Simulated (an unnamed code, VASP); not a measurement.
## I in VASP and in the unnamed code

POSCAR

```
I
1.0
    3.7924080052     -2.2750272080      0.0000000000
    3.7924080052      2.2750272080      0.0000000000
    0.0000000000      0.0000000000      9.6627037061
I
4
Direct
    0.8452745256      0.1547254744      0.8800124193
    0.3452745256      0.6547254744      0.6199875807
    0.1547254744      0.8452745256      0.1199875807
    0.6547254744      0.3452745256      0.3800124193
```

Contents of INCAR.step1:

```
SYSTEM = I
PREC     = Accurate       ! precision mode
ENCUT    = 520            ! plane-wave cutoff, eV
ISMEAR   = 0              ! smearing method
SIGMA    = 0.01           ! smearing width, eV
LREAL    = .False.        ! projectors in reciprocal space
LASPH    = .True.         ! aspherical terms in the spheres
NELM     = 80             ! most SCF steps
NBANDS   = 22             ! bands
GGA      = PE             ! functional
ALGO     = Normal         ! electronic algorithm
EDIFF    = 1E-4           ! SCF threshold, eV
LWAVE    = .True.         ! write WAVECAR
LCHARG   = .False.        ! write CHGCAR
```

Contents of INCAR.step2:

```
SYSTEM = I
PREC     = Accurate       ! precision mode
ENCUT    = 520            ! plane-wave cutoff, eV
EDIFF    = 1E-6           ! SCF threshold, eV
ISMEAR   = 0              ! smearing method
SIGMA    = 0.01           ! smearing width, eV
LREAL    = .False.        ! projectors in reciprocal space
LASPH    = .True.         ! aspherical terms in the spheres
NELM     = 80             ! most SCF steps
ALGO     = Normal         ! electronic algorithm
ISIF     = 2              ! what is computed and relaxed
LWAVE    = .False.        ! write WAVECAR
LCHARG   = .False.        ! write CHGCAR
METAGGA  = R2SCAN         ! meta-GGA
LMIXTAU  = .True.       
NBANDS   = 22             ! bands
ISTART   = 1
```

File KPOINTS:

```
Automatic mesh
0
Gamma
  6 6 2
  0 0 0
```

Input for the unnamed code:

```yaml
crystal:
  lattice:
    - [3.7924080052, -2.275027208, 0.0]
    - [3.7924080052, 2.275027208, 0.0]
    - [0.0, 0.0, 9.6627037061]
  atoms:
    - { symbol: I, position: [0.8452745256, 0.1547254744, 0.8800124193] }
    - { symbol: I, position: [0.3452745256, 0.6547254744, 0.6199875807] }
    - { symbol: I, position: [0.1547254744, 0.8452745256, 0.1199875807] }
    - { symbol: I, position: [0.6547254744, 0.3452745256, 0.3800124193] }
kpoints:
  mp_grid: { grid: [6, 6, 2] }
hamiltonian:
  xc: r2scan
scf:
  occupations: { method: fixed }
  n_extra_bands: 5
output:
  forces: true
  stress: true
  eigenvalues: true
```

Alike in both runs: task single point; functional r2SCAN; k mesh 6 × 6 × 2; no spin polarisation.

```csv
,VASP,unnamed code
version,VASP 6.6.1,unnamed code
potentials or method,"VASP PAW PBE potentials, release 64 (I)","plane waves, PAW"
plane-wave cutoff (eV),520,500
occupations,"gaussian, width 0.01 eV",fixed
valence electrons in the cell,28,68
```

VASP gave:

* gap on the k mesh at the Fermi level (eV): 1.37
* pressure (GPa): 1.7
* traceless stress, the component that is largest in VASP (GPa): 1.45
* rms of the force components (eV/Å): 0.229

Problem. What did the unnamed code give for the same quantities?

Solution. gap on the k mesh at the Fermi level (eV): 1.38; pressure (GPa): 1.7; traceless stress, the component that is largest in VASP (GPa): 1.48; rms of the force components (eV/Å): 0.233.

VASP's potentials were made for PBE, not for r2SCAN. Atom by atom the forces differ by 0.004 eV/Å (rms over components). VASP's potentials hold 28 valence electrons a cell and the unnamed code's 68, so a difference there can come from the potentials and not from the codes.

Spin-orbit coupling is off throughout.

How long it took:

|  | VASP | unnamed code |
| --- | --- | --- |
| wall time | not given | 19 s |
| run on | 1 core | 2 threads |
| processor | Intel Xeon 8259CL | Arm Neoverse N1 |
| launch command | `mpirun -np 1 vasp_std > vasp.out` | `dft run input.yaml --threads 2 --pin off --max-ram 3686MiB --backend cpu --events-out ev --progress --plain --runs-dir out` |

Each run was timed once on a shared host, so it is rough. A time includes anything else that the run computed. The unnamed code was a development build.
